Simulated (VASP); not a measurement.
Input of a VASP 6.6.1 run:

Contents of POSCAR:

```
PdSO
1.0
    3.2895207330      0.0000000000      0.0000000000
   -1.6447603665      2.8488085211      0.0000000000
    0.0000000000      0.0000000000     29.1641312776
Pd O S
1 1 1
Direct
    0.0000000000      0.0000000000      0.3120426391
    0.3333333333      0.6666666667      0.3450121714
    0.6666666667      0.3333333333      0.2687399523
```

File INCAR.step1:

```
ALGO     = Normal         # electronic algorithm
DIPOL    = 0.5 0.5 0.309
EDIFF    = 1E-5           # SCF threshold, eV
ENCUT    = 580            # plane-wave cutoff, eV
GGA      = PE             # functional
GGA_COMPAT= F            
IDIPOL   = 3            
ISMEAR   = 1              # smearing method
LASPH    = T              # aspherical terms in the spheres
LCHARG   = F              # write CHGCAR
LDIPOL   = T            
LREAL    = F              # projectors in reciprocal space
LWAVE    = T              # write WAVECAR
NBANDS   = 18             # bands
NELM     = 120            # most SCF steps
NELMDL   = -8           
PREC     = Accurate       # precision mode
SIGMA    = 0.001          # smearing width, eV
```

Contents of INCAR.step2:

```
ALGO     = Normal         # electronic algorithm
DIPOL    = 0.5 0.5 0.309
EDIFF    = 1E-6           # SCF threshold, eV
ENCUT    = 580            # plane-wave cutoff, eV
GGA_COMPAT= F            
IDIPOL   = 3            
ISIF     = 2              # what is computed and relaxed
ISMEAR   = 1              # smearing method
ISTART   = 1            
LASPH    = T              # aspherical terms in the spheres
LCHARG   = T              # write CHGCAR
LDIPOL   = T            
LELF     = T              # ELF
LMIXTAU  = T            
LREAL    = F              # projectors in reciprocal space
LVACPOTAV= T            
LVHAR    = T            
LWAVE    = F              # write WAVECAR
METAGGA  = R2SCAN         # meta-GGA
NBANDS   = 18             # bands
NELM     = 120            # most SCF steps
PREC     = Accurate       # precision mode
SIGMA    = 0.001          # smearing width, eV
```

Contents of KPOINTS:

```
k-points
0
Gamma
  6 6 1
```

Potentials or basis: VASP PAW PBE potentials, release 64 (Pd, O, S).

Run with:

```sh
$ cat potpaw_PBE.64/Pd/POTCAR potpaw_PBE.64/O/POTCAR potpaw_PBE.64/S/POTCAR > POTCAR
$ cp INCAR.step1 INCAR
$ mpirun -np 1 vasp_std > vasp.out
$ cp INCAR.step2 INCAR
$ mpirun -np 1 vasp_std > vasp.out
```

(1) What does it give for the largest force?

(2) Estimate the band gap on the k mesh.

## Answers

(1) 0.022 eV/Å.

(2) 1.00 eV (least direct gap 1.55 eV).

Caveat: the PAW data sets were made with another functional, which shifts forces and pressure a little.

Run time: the r2SCAN single point behind this (3 atoms in its input) needed 4.6 min of wall time on one MPI rank of Intel Xeon 8481C. The host was shared, so the time is rough.
